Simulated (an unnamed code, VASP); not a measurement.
## Two plane-wave programs on SbS2

File INCAR:

```
SYSTEM = SbS2
PREC = Accurate
ENCUT = 520
EDIFF = 1E-6
ISMEAR = -1
SIGMA = 0.05
LREAL = .FALSE.
LASPH = .TRUE.
NELM = 60
ALGO = Fast
ISIF = 2
LWAVE = .FALSE.
LCHARG = .FALSE.
GGA = PE
NBANDS = 26
```

File KPOINTS:

```
regular mesh
0
G
  6 6 6
  0 0 0
```

POSCAR

```
SbS2
1.0
   -3.0307150000      3.0307150000      5.7975970000
    3.0307150000     -3.0307150000      5.7975970000
    3.0307150000      3.0307150000     -5.7975970000
Sb S
2 4
Direct
    0.0046460000     -0.0037850000      0.0014620000
    0.7555140000      0.2512660000      0.5115730000
    0.6486240000      0.1198730000      0.0211740000
    0.3690240000      0.3430950000      0.4595930000
    0.0981340000      0.6143100000      0.9639930000
    0.8705000000      0.8966280000      0.5138740000
```

File input.yaml:

```yaml
crystal:
  lattice:
    - [-3.030715, 3.030715, 5.797597]
    - [3.030715, -3.030715, 5.797597]
    - [3.030715, 3.030715, -5.797597]
  atoms:
    - { symbol: Sb, position: [0.004646, -0.003785, 0.001462] }
    - { symbol: Sb, position: [0.755514, 0.251266, 0.511573] }
    - { symbol: S, position: [0.648624, 0.119873, 0.021174] }
    - { symbol: S, position: [0.369024, 0.343095, 0.459593] }
    - { symbol: S, position: [0.098134, 0.61431, 0.963993] }
    - { symbol: S, position: [0.8705, 0.896628, 0.513874] }
hamiltonian:
  xc: pbe
  pseudopotentials: { kind: paw }
kpoints:
  mp_grid: { grid: [6, 6, 6] }
scf:
  occupations: { method: fermi_dirac, width: 0.05 }
output:
  forces: true
  stress: true
  eigenvalues: true
```

Change from the starting cell: atoms moved at random, drawn with an rms of 0.05 Å.

Alike in both runs: task single point; functional PBE; k mesh 6 × 6 × 6; occupations fermi-dirac, width 0.05 eV; no spin polarisation.

|  | VASP | unnamed code |
| --- | --- | --- |
| version | VASP 6.6.1 | unnamed code |
| potentials or method | VASP PAW PBE potentials, release 64 (Sb, S) | unnamed-code PAW |
| plane-wave cutoff (eV) | 520 | 420 |
| valence electrons in the cell | 34 | 54 |

The unnamed code gave:

- gap on the k mesh at the Fermi level (eV): none
- pressure (GPa): 0.5
- traceless stress, the component that is largest in VASP (GPa): 1.00
- rms of the force components (eV/Å): 0.306

Q: Estimate VASP's values.

A: gap on the k mesh at the Fermi level (eV): none; pressure (GPa): 0.4; traceless stress, the component that is largest in VASP (GPa): 1.03; rms of the force components (eV/Å): 0.312.

Atom by atom the forces differ by 0.007 eV/Å (rms over components). A gap of «none» marks a metal or a gap that the smearing closes. VASP's potentials hold 34 valence electrons a cell and the unnamed code's 54, so a difference there can come from the potentials and not from the codes.

Spin-orbit coupling is off throughout.

How long it took:

|  | VASP | unnamed code |
| --- | --- | --- |
| wall time | not given | 21 s |
| run on | 1 core | 2 threads |
| processor | virtual AMD Turin | Intel Xeon Platinum 8488C (Sapphire Rapids) |
| launch command | `mpirun -np 1 vasp_std > vasp.out` | `dft run input.yaml --threads 2 --pin off --max-ram 5120MiB --backend cpu --events-out ev --progress --plain --runs-dir out` |

Each time is that of a single run on a host shared with other jobs, which can slow it. A time includes anything else that the run computed. The unnamed code was a development build.
